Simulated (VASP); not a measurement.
## AlRu: single point with r2SCAN

The system is AlRu.

```
Al Ru
1.0
     2.84828    0.00000    0.00000
     0.00000    2.84828    0.00000
     0.00000    0.00000    2.84828
Al Ru
1 1
Direct
  0.00000 0.00000 0.00000
  0.50000 0.50000 0.50000
```

This cell differs from its parent crystal: equal strain along all axes, cell held: -4.5 %.

```yaml
Program: VASP 6.6.1
Task: single point
Functional: r2SCAN
Potentials_or_basis: VASP PAW PBE potentials, release 64 (Al, Ru_pv)
Cutoff: 520 eV
k_mesh: 18 × 18 × 18
Occupations: gaussian, width 0.1 eV
Spin: no spin polarisation
Dipole_correction: no
Further_INCAR_settings: ALGO = Normal; EDIFF = 1e-06; NBANDS = 16
```

| Quantity | Value |
| --- | --- |
| Pressure | 41.6 GPa |
| Band gap on the k mesh | zero (an odd number of electrons rules out a gap without spin polarisation) |

Levels at points of the mesh, in eV from the Fermi level:
```tsv
k point	band 5	band 6	band 7	band 8	band 9	band 10	band 11	band 12	band 13	band 14
(0.00, 0.00, 0.00)	-4.61	-4.61	0.22	0.22	0.22	7.33	7.33	7.33	10.54	12.41
(0.50, 0.00, 0.00)	-5.91	-3.53	-2.05	-2.05	0.57	3.15	7.58	10.54	12.43	12.43
(0.50, 0.50, 0.00)	-3.82	-1.58	-1.58	-1.52	-1.52	2.14	6.77	8.45	10.54	12.69
(0.50, 0.50, 0.50)	-5.85	-5.85	2.27	2.27	4.18	4.77	4.77	4.77	10.52	10.52
```

Run time: 2.9 min on 1 thread of Intel(R) Xeon(R) Platinum 8375C CPU @ 2.90GHz (Ice Lake), on a shared host, peak memory 0.2 GiB.

Caveat: the cell differs from its parent crystal (equal strain along all axes, cell held: -4.5 %); the cell stands under pressure; the PAW data sets were made with another functional, which shifts forces and pressure a little.
